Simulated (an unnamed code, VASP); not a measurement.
# TiRuO4 in VASP and in the unnamed code

Contents of INCAR:

```
ALGO = Normal
EDIFF = 1E-7
EDIFFG = -0.04
ENCUT = 600
GGA = PE
GGA_COMPAT = F
IBRION = 2
ISIF = 3
ISMEAR = 0
ISPIN = 2
LASPH = T
LCHARG = F
LMAXMIX = 4
LORBIT = 11
LREAL = F
LWAVE = F
MAGMOM = -1 1 0 0 0 0
NELM = 200
NELMIN = 4
NSW = 90
PREC = Accurate
SIGMA = 0.1
```

The input KPOINTS:

```
k-points
0
Gamma
  6 6 6
```

Contents of POSCAR:

```
TiRuO4
1.0
   -1.8452864500      1.8452864500      4.6906235400
    1.8452864500     -1.8452864500      4.6906235400
    1.8452864500      1.8452864500     -4.6906235400
Ti Ru O
1 1 4
Direct
    0.0000000000      0.0000000000      0.0000000000
    0.7500000000      0.2500000000      0.5000000000
    0.9571521300      0.4571521300      0.5000000000
    0.2071521300      0.2071521300      0.0000000000
    0.5428478700      0.0428478700      0.5000000000
    0.7928478700      0.7928478700      0.0000000000
```

Input for the unnamed code:

```yaml
crystal:
  lattice:
    - [-1.84528645, 1.84528645, 4.69062354]
    - [1.84528645, -1.84528645, 4.69062354]
    - [1.84528645, 1.84528645, -4.69062354]
  atoms:
    - { symbol: Ti, position: [0.0, 0.0, 0.0], spin: -1.0 }
    - { symbol: Ru, position: [0.75, 0.25, 0.5], spin: 1.0 }
    - { symbol: O, position: [0.95715213, 0.45715213, 0.5] }
    - { symbol: O, position: [0.20715213, 0.20715213, 0.0] }
    - { symbol: O, position: [0.54284787, 0.04284787, 0.5] }
    - { symbol: O, position: [0.79284787, 0.79284787, 0.0] }
basis:
  ecutwfc: 420
kpoints:
  mp_grid: { grid: [6, 6, 6] }
hamiltonian:
  xc: pbe
scf:
  occupations: { method: gaussian, width: 0.1 }
  lower_state_search: "off"
output:
  forces: true
  stress: true
  eigenvalues: true
  populations: true
magnetization:
  spin_polarized: true
relax:
  adjacent_minimum: "off"
  f_tol: 0.04
  max_steps: 70
  cell: { stress_tol: 0.4 }
```

Alike in both runs: task relaxation of cell and atoms; functional PBE; k mesh 6 × 6 × 6; occupations gaussian, width 0.1 eV; collinear spin.

```csv
,VASP,unnamed code
version,VASP 6.6.1,unnamed code
potentials or method,"VASP PAW PBE potentials, release 64 (Ti_sv, Ru_pv, O)","scalar-relativistic, plane waves, PAW"
plane-wave cutoff (eV),600,420
valence electrons in the cell,50,52
```

The unnamed code gave:

```
gap on the k mesh at the Fermi level, each at its own relaxed structure (eV)  : none
net moment per atom (μB)                                                      : 0.00
relaxed volume (Å³/atom)                                                      : 12.05
relaxed length of the cell vector where the two differ most in proportion (Å) : 5.721
```

What did VASP give for the same quantities?

gap on the k mesh at the Fermi level, each at its own relaxed structure (eV): none; net moment per atom (μB): 0.00; relaxed volume (Å³/atom): 12.10; relaxed length of the cell vector where the two differ most in proportion (Å): 5.732.

A gap of «none» marks a metal or a gap that the smearing closes. VASP's potentials hold 50 valence electrons a cell and the unnamed code's 52, so a difference there can come from the potentials and not from the codes. The unnamed code's warnings: seeded moment not kept.

The k mesh is coarse, so the values compare programs but aren't converged.

Run times:

|  | VASP | unnamed code |
| --- | --- | --- |
| wall time | not given | 6.3 min |
| run on | 1 core | 1 thread |
| processor | Intel Xeon 8259CL | Intel Xeon at 2.5 GHz (Skylake/Cascade Lake) |
| launch command | `mpirun -np 1 vasp_std > vasp.out` | `dft run input.yaml --threads 1 --pin off --max-ram 2560MiB --backend cpu --events-out ev --progress --plain --runs-dir out` |

Each time is that of a single run on a shared host, so it is rough. The unnamed code's time covers its whole relaxation, of 12 steps. The unnamed code was a development build.
